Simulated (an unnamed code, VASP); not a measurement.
# One calculation of AlCo3, two programs

```
Al Co
1.0
     3.58601    0.00000    0.00000
     0.00000    3.58601    0.00000
     0.00000    0.00000    3.58601
Al Co
1 3
Cartesian
  0.0000 0.0000 0.0000
  1.7930 1.7930 0.0000
  1.7930 0.0000 1.7930
  0.0000 1.7930 1.7930
```

Alike in both runs: functional r2SCAN; k mesh 14 × 14 × 14; occupations gaussian, width 0.1 eV; collinear spin.

The unnamed code relaxed the structure, and its values are those at the end. VASP's run is a single point on that final structure, the one shown.

|  | VASP | unnamed code |
| --- | --- | --- |
| version | VASP 6.6.1 | unnamed code |
| potentials or method | VASP PAW PBE potentials, release 64 (Al, Co) | scalar-relativistic, plane waves, PAW |
| plane-wave cutoff (eV) | 660 | 500 |
| valence electrons in the cell | 30 | 54 |

```tsv
	VASP	unnamed code	unnamed code less VASP
gap on the k mesh at the Fermi level (eV)	none	none	-
pressure (GPa)	-0.2	0.0	+0.19
net moment per atom (μB)	1.14	1.14	+0.007
size of the moment on the site where the two differ most (μB)	0.04	0.06	+0.025
```

VASP's potentials were made for PBE, not for r2SCAN. Site moments also hang on the region over which each program counts them. A gap of «none» marks a metal or a gap that the smearing closes. VASP's potentials hold 30 valence electrons a cell and the unnamed code's 54, so a difference there can come from the potentials and not from the codes.

Run times:

- unnamed code: 136 s of wall time on 1 thread of an Intel Xeon 6975P-C (Granite Rapids), started by `dft run input.yaml --threads 1 --pin off --max-ram 3072MiB --backend cpu --events-out ev --progress --plain --runs-dir out`.

Each time is that of a single run on a shared host, so it is rough. The unnamed code's time covers its whole relaxation, of 4 steps. The unnamed code was a development build.
